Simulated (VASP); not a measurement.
Input of a VASP 6.6.1 run:

The input INCAR:

```
SYSTEM = Co
  ALGO = Normal
  EDIFF = 1E-6
  ENCUT = 600
  GGA = RP
  GGA_COMPAT = .False.
  ISIF = 2
  ISMEAR = -1
  LASPH = .True.
  LCHARG = .False.
  LREAL = .False.
  LWAVE = .False.
  NBANDS = 10
  NELM = 120
  PREC = Accurate
  SIGMA = 0.1
```

File KPOINTS:

```
k-points
0
Gamma
  17 17 17
  0 0 0
```

Contents of POSCAR:

```
Co
1.0
    0.0000000000      1.7192275212      1.7192275212
    1.7192275212      0.0000000000      1.7192275212
    1.7192275212      1.7192275212      0.0000000000
Co
1
Direct
    0.0000000000      0.0000000000      0.0000000000
```

Potentials or basis: VASP PAW PBE potentials, release 64 (Co).

Run with:

```console
$ cat potpaw_PBE.64/Co/POTCAR > POTCAR
$ mpirun -np 1 vasp_std > vasp.out
```

Problem. Estimate the pressure.

Solution. 9.6 GPa.

Caveat: the PAW data sets were made with another functional, which shifts forces and pressure a little; the run has no spin polarisation. Spin polarisation is off, so any magnetic state and its effect on volume and gap are missing.

Cost: the RPBE single point behind this took 24 s (wall time) on one MPI rank of Intel Xeon 8259CL. The host was shared with other jobs.
